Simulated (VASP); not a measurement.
# AgCl: single point with PBE

System: AgCl, a slab with vacuum.

```
Cl Ag
1.0
     3.92688    0.00000    0.00000
     0.00000    4.00305    0.00000
     0.00000    0.00000   25.49866
Cl Ag
4 4
Direct
  0.81078 0.75000 0.33335
  0.46891 0.25000 0.44811
  0.96798 0.75000 0.55226
  0.46932 0.25000 0.66771
  0.29337 0.25000 0.34307
  0.98632 0.75000 0.43839
  0.47205 0.25000 0.55866
  0.97514 0.75000 0.65996
```

```
Program             : VASP 6.6.1
Task                : single point
Functional          : PBE
Potentials or basis : VASP PAW PBE potentials, release 64 (Cl, Ag)
Cutoff              : 400 eV
k mesh              : 7 × 7 × 1
Occupations         : gaussian, width 0.05 eV
Spin                : no spin polarisation
```

The largest force is 0.097 eV/Å and the band gap on the k mesh is 1.03 eV (least direct gap 2.08 eV).

Forces on the atoms (eV/Å):
```
Cl   0.059  0.000 -0.076
Cl  -0.023  0.000 -0.041
Cl   0.009  0.000  0.004
Cl   0.010  0.000 -0.002
Ag   0.006  0.000  0.068
Ag  -0.043  0.000  0.059
Ag  -0.008  0.000 -0.005
Ag  -0.010  0.000 -0.007
```

Levels at points of the mesh, in eV from the valence-band top:
```
           k point  band 32  band 33  band 34  band 35  band 36  band 37  band 38  band 39  band 40  band 41
(0.00, 0.00, 0.00)    -1.63    -1.52    -1.51    -1.34    -1.05     1.03     1.71     2.82     2.92     5.20
```

Run time: 6.3 min on 1 thread of Intel(R) Xeon(R) Platinum 8375C CPU @ 2.90GHz (Ice Lake), on a shared host, peak memory 0.44 GiB.
